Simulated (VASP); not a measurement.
# Ir (Fm-3m) in VASP: single point with PBE

Aim: the single point of Ir with PBE.

Everything below comes from runs of VASP 6.6.1. Logs are shortened: lines on timing, memory, paths and dates and some standing lists are left out, and cuts for length are marked.

### 1 The cell of the first run

It takes space group Fm-3m (No. 225, cubic). The conventional cell has a = 3.831 Å, b = 3.831 Å, c = 3.831 Å, α = 90.00°, β = 90.00°, γ = 90.00°. Ir (site symmetry m-3m) has 12 Ir at 2.71 Å within 3.6 Å.

### 2 Single point, PBE

Contents of INCAR:

```
SYSTEM = Ir
PREC = Accurate
ENCUT = 500
EDIFF = 1E-6
ISMEAR = -1
SIGMA = 0.025
LREAL = .False.
LASPH = .True.
NELM = 120
ALGO = Normal
ISIF = 2
LWAVE = .False.
LCHARG = .False.
GGA = PE
NBANDS = 10
GGA_COMPAT = .False.
```

Contents of KPOINTS:

```
Automatic mesh
0
Gamma
  16 16 16
  0 0 0
```

Contents of POSCAR:

```
Ir
1.0
    0.0000000000      1.9156000000      1.9156000000
    1.9156000000      0.0000000000      1.9156000000
    1.9156000000      1.9156000000      0.0000000000
Ir
1
Direct
    0.0000000000      0.0000000000      0.0000000000
```

Potentials or basis: VASP PAW PBE potentials, release 64 (Ir).

Run with:

```console
cat potpaw_PBE.64/Ir/POTCAR > POTCAR
mpirun -np 1 vasp_std > vasp.out
```

OUTCAR:

```text
SYSTEM = Ir
   PREC = Accurate
   ENCUT = 500
   EDIFF = 1E-6
   ISMEAR = -1
   LREAL = .False.
   LASPH = .True.
   NELM = 120
   ISIF = 2
   GGA = PE

 ion  position               nearest neighbor table
   1  0.000  0.000  0.000-

  LATTYP: Found a face centered cubic cell.
 ALAT       =     3.8312000000

  Lattice vectors:

 A1 = (   0.0000000000,   1.9156000000,   1.9156000000)
 A2 = (   1.9156000000,   0.0000000000,   1.9156000000)
 A3 = (   1.9156000000,   1.9156000000,   0.0000000000)

Analysis of symmetry for initial positions (statically):
=====================================================================
 Subroutine PRICEL returns:
 Original cell was already a primitive cell.

 Routine SETGRP: Setting up the symmetry group for a
 face centered cubic supercell.

 Subroutine GETGRP returns: Found 48 space group operations
 (whereof 48 operations were pure point group operations)
 out of a pool of 48 trial point group operations.

The static configuration has the point symmetry O_h .

Analysis of symmetry for dynamics (positions and initial velocities):
=====================================================================
 Subroutine PRICEL returns:
 Original cell was already a primitive cell.

 Routine SETGRP: Setting up the symmetry group for a
 face centered cubic supercell.

 Subroutine GETGRP returns: Found 48 space group operations
 (whereof 48 operations were pure point group operations)
 out of a pool of 48 trial point group operations.

The dynamic configuration has the point symmetry O_h .

 Subroutine INISYM returns: Found 48 space group operations
 (whereof 48 operations are pure point group operations),
 and found     1 'primitive' translations

----------------------------------------------------------------------------------------

                                     Primitive cell

  volume of cell :      14.0587

  direct lattice vectors                    reciprocal lattice vectors
     0.000000000  1.915600000  1.915600000    -0.261014826  0.261014826  0.261014826
     1.915600000  0.000000000  1.915600000     0.261014826 -0.261014826  0.261014826
     1.915600000  1.915600000  0.000000000     0.261014826  0.261014826 -0.261014826

  length of vectors
     2.709067500  2.709067500  2.709067500     0.452090940  0.452090940  0.452090940

  position of ions in fractional coordinates (direct lattice)
     0.000000000  0.000000000  0.000000000

  ion indices of the primitive-cell ions
   primitive index   ion index
                 1           1

----------------------------------------------------------------------------------------

 KPOINTS: Automatic mesh

Automatic generation of k-mesh.
 Grid dimensions read from file:
 generate k-points for:   16   16   16

 Generating k-lattice:

  Cartesian coordinates                     Fractional coordinates (reciprocal lattice)
    -0.016313427  0.016313427  0.016313427     0.062500000  0.000000000  0.000000000
     0.016313427 -0.016313427  0.016313427     0.000000000  0.062500000  0.000000000
     0.016313427  0.016313427 -0.016313427     0.000000000  0.000000000  0.062500000

  Length of vectors
     0.028255684  0.028255684  0.028255684

  Shift w.r.t. Gamma in fractional coordinates (k-lattice)
     0.000000000  0.000000000  0.000000000

 Subroutine IBZKPT returns following result:
 ===========================================

 Found    145 irreducible k-points:

 Following reciprocal coordinates:
            Coordinates               Weight
  0.000000  0.000000  0.000000      1.000000
  0.062500  0.000000  0.000000      8.000000
  0.125000  0.000000  0.000000      8.000000
  0.187500  0.000000  0.000000      8.000000
  0.250000  0.000000  0.000000      8.000000
  0.312500  0.000000  0.000000      8.000000
[... 16 lines left out ...]
 -0.125000  0.062500  0.000000     24.000000
 -0.062500  0.062500  0.000000     12.000000
 [... further k-points ...]
   k-points           NKPTS =    145   k-points in BZ     NKDIM =    145   number of bands    NBANDS=     10
   number of dos      NEDOS =    301   number of ions     NIONS =      1
   total plane-waves  NPLWV =   8000
   dimension x,y,z NGX =    20 NGY =   20 NGZ =   20
   dimension x,y,z NGXF=    40 NGYF=   40 NGZF=   40
   ions per type =               1
   NGX,Y,Z   is equivalent  to a cutoff of  12.27, 12.27, 12.27 a.u.
   NGXF,Y,Z  is equivalent  to a cutoff of  24.55, 24.55, 24.55 a.u.
 SYSTEM =  Ir
   PREC   = accura    normal or accurate (medium, high low for compatibility)
   ISTART =      0    job   : 0-new  1-cont  2-samecut
   ICHARG =      2    charge: 1-file 2-atom 10-const
   ISPIN  =      1    spin polarized calculation?
   LNONCOLLINEAR =      F non collinear calculations
   LSORBIT =      F    spin-orbit coupling
   LASPH  =      T    aspherical Exc in radial PAW
   ENCUT  =  500.0 eV  36.75 Ry    6.06 a.u.   4.94  4.94  4.94*2*pi/ulx,y,z
   NELM   =    120;   NELMIN=  2; NELMDL= -5     # of ELM steps
   EDIFF  = 0.1E-05   stopping-criterion for ELM
   LREAL  =      F    real-space projection
   EDIFFG = 0.1E-04   stopping-criterion for IOM
   NSW    =      0    number of steps for IOM
   IBRION =     -1    ionic relax: 0-MD 1-quasi-New 2-CG
   NFREE  =      0    steps in history (QN), initial steepest desc. (CG)
   ISIF   =      2    stress and relaxation
   ISYM   =      2    0-nonsym 1-usesym 2-fastsym
   POTIM  = 0.5000    time-step for ionic-motion
   TEBEG  =    0.0;   TEEND  =   0.0 temperature during run
   PSTRESS=    0.0 pullay stress
   NELECT =       9.0000    total number of electrons
   NUPDOWN=      -1.0000    fix difference up-down
   EMIN   =  10.00;   EMAX   =-10.00  energy-range for DOS
   EFERMI =   0.00;   METHOD = LEGACY
   ISMEAR =    -1;   SIGMA  =   0.03  broadening in eV -4-tet -1-fermi 0-gaus
   EFERMI_NEDOS =   21; number of points for ismear=-14 and -15
   IALGO  =     38    algorithm
   IMIX   =      4    mixing-type and parameters
     AMIX     =   0.40;   BMIX     =  1.00
     AMIX_MAG =   1.60;   BMIX_MAG =  1.00
  volume/ion in A,a.u.               =      14.06        94.87
  Fermi-wavevector in a.u.,A,eV,Ry     =   1.410937  2.666284 27.085691  1.990742
  Thomas-Fermi vector in A             =   2.532839
   LORBIT       =      0    0 simple, 1 ext, 2 COOP (PROOUT), +10 PAW based schemes
   GGA     = PE    functional components
   LHFCALC =     F    Hartree Fock is set to
   AEXX    =    0.0000 exact exchange contribution
   IVDW    =     0    specifies the selected vdW correction
   LEPSILON=     F    determine dielectric tensor
   LRPA    =     F    only Hartree local field effects (RPA)
 non-spin polarized calculation
  energy-cutoff  :      500.00
  volume of cell :       14.06
 maximum number of plane-waves:       368
   NGX =  9   NGY =  9   NGZ =  9

 number of electron       9.0000000 magnetization

 Free energy of the ion-electron system (eV)
  ---------------------------------------------------
  ext. energy  EPLUGINS =         0.00000000
  ---------------------------------------------------
  free energy    TOTEN  =        -8.82424832 eV

  energy without entropy =       -8.82151636  energy(sigma->0) =       -8.82288234

 E-fermi :  10.5101     XC(G=0): -14.0243

 val. band max:       10.5089500077   @ k =   0.3125   0.2500   0.0625
 cond. band min:      10.5145186833   @ k =   0.3750   0.0625   0.0000
 fundamental gap:      0.0055686756
 Fermi energy:        10.5101486026

 k-point     1 :       0.0000    0.0000    0.0000
  band No.  band energies     occupation
      1      -0.6720      2.00000
      2       6.5977      2.00000
      3       6.5977      2.00000
      4       6.5977      2.00000
      5       9.3154      2.00000
      6       9.3154      2.00000
      7      24.8263      0.00000
      8      30.4520      0.00000
      9      30.4520      0.00000
     10      30.4520      0.00000

 k-point     2 :       0.0625    0.0000    0.0000
  band No.  band energies     occupation
      1      -0.4971      2.00000
      2       6.5038      2.00000
      3       6.6738      2.00000
      4       6.6738      2.00000
      5       9.2661      2.00000
      6       9.2661      2.00000
      7      25.1299      0.00000
      8      29.5392      0.00000
      9      30.7410      0.00000
     10      30.7410      0.00000

 k-point     3 :       0.1250    0.0000    0.0000
  band No.  band energies     occupation
      1       0.0043      2.00000
      2       6.2739      2.00000
      3       6.8643      2.00000
      4       6.8643      2.00000
      5       9.1704      2.00000
      6       9.1704      2.00000
      7      25.9391      0.00000
      8      27.8594      0.00000
      9      31.5741      0.00000
     10      31.5741      0.00000

 k-point     4 :       0.1875    0.0000    0.0000
  band No.  band energies     occupation
      1       0.7485      2.00000
      2       6.0539      2.00000
      3       7.0411      2.00000
      4       7.0411      2.00000
      5       9.1872      2.00000
      6       9.1872      2.00000
      7      26.0243      0.00000
      8      27.0195      0.00000
      9      32.8501      0.00000
     10      32.8501      0.00000

 k-point     5 :       0.2500    0.0000    0.0000
  band No.  band energies     occupation
      1       1.5474      2.00000
      2       6.0834      2.00000
      3       7.0442      2.00000
      4       7.0442      2.00000
      5       9.4977      2.00000
      6       9.4977      2.00000
      7      24.3316      0.00000
      8      27.3234      0.00000
      9      34.2976      0.00000
     10      34.2979      0.00000

 k-point     6 :       0.3125    0.0000    0.0000
  band No.  band energies     occupation
      1       2.1137      2.00000
      2       6.6546      2.00000
      3       6.8846      2.00000
      4       6.8846      2.00000
      5      10.0754      2.00000
      6      10.0754      2.00000
      7      22.5030      0.00000
      8      26.4425      0.00000
      9      33.8117      0.00000
     10      33.8117      0.00000
[... 183 lines left out ...]
 k-point    21 :      -0.2500    0.0625    0.0000
  band No.  band energies     occupation
      1       1.9280      2.00000
      2       6.0234      2.00000
      3       6.9779      2.00000
      4       7.1158      2.00000
      5       9.2072      2.00000
      6      10.2461      1.99995
      7      23.8866      0.00000
      8      27.3123      0.00000
      9      32.5089      0.00000
     10      33.6383      0.00000

 k-point    22 :      -0.1875    0.0625    0.0000
  band No.  band energies     occupation
      1       1.1677      2.00000
      2       5.8856      2.00000
      3       7.0952      2.00000
      4       7.1796      2.00000
      5       8.8168      2.00000
      6       9.7055      2.00000
      7      25.6159      0.00000
      8      27.4362      0.00000
      9      31.9764      0.00000
     10      34.3300      0.00000

 k-point    23 :      -0.1250    0.0625    0.0000
  band No.  band energies     occupation
      1       0.3785      2.00000
      2       6.0733      2.00000
      3       7.0045      2.00000
      4       7.0260      2.00000
      5       8.8350      2.00000
      6       9.4296      2.00000
      7      26.5061      0.00000
      8      27.2933      0.00000
      9      31.1010      0.00000
     10      32.7116      0.00000

 k-point    24 :      -0.0625    0.0625    0.0000
  band No.  band energies     occupation
      1      -0.2121      2.00000
      2       6.3343      2.00000
      3       6.7797      2.00000
      4       6.8329      2.00000
      5       9.0549      2.00000
      6       9.3414      2.00000
      7      25.6105      0.00000
      8      28.7172      0.00000
      9      30.6331      0.00000
     10      31.4807      0.00000

 [... further k-points ...]

------------------------ aborting loop because EDIFF is reached ----------------------------------------

  FORCE on cell =-STRESS in cart. coord.  units (eV):
  Direction    XX          YY          ZZ          XY          YZ          ZX
  --------------------------------------------------------------------------------------
  -------------------------------------------------------------------------------------
  Total        1.0908823      1.0908823      1.0908823      0.0000000     -0.0000000     -0.0000000
  in kB      124.3208595    124.3208595    124.3208595      0.0000000     -0.0000000     -0.0000000
  external PRESSURE =     124.3208595 kB  Pullay stress =       0.0000000 kB

 VOLUME and BASIS-vectors are now :
 -----------------------------------------------------------------------------
  energy-cutoff  :      500.00
  volume of cell :       14.06
      direct lattice vectors                 reciprocal lattice vectors
     0.000000000  1.915600000  1.915600000    -0.261014826  0.261014826  0.261014826
     1.915600000  0.000000000  1.915600000     0.261014826 -0.261014826  0.261014826
     1.915600000  1.915600000  0.000000000     0.261014826  0.261014826 -0.261014826

 POSITION                                       TOTAL-FORCE (eV/Angst)
 -----------------------------------------------------------------------------------
      0.00000      0.00000      0.00000        -0.000000      0.000000      0.000000
 -----------------------------------------------------------------------------------
    total drift:                                0.000000      0.000000     -0.000000

  FREE ENERGIE OF THE ION-ELECTRON SYSTEM (eV)
  ---------------------------------------------------
  free  energy   TOTEN  =        -8.8242483211 eV

  energy  without entropy=       -8.8215163626  energy(sigma->0) =       -8.82288234
```

Wall time 14 s (1 thread of Intel Xeon 8481C, shared host); peak memory 0.14 GiB.

What came out:

```
Free energy            : -8.8242 eV
Pressure               : 12.4 GPa
Band gap on the k mesh : zero (an odd number of electrons rules out a gap without spin polarisation)
```

Caveat: the cell stands under pressure; spin-orbit coupling is left out, which moves the levels of the heavy elements.
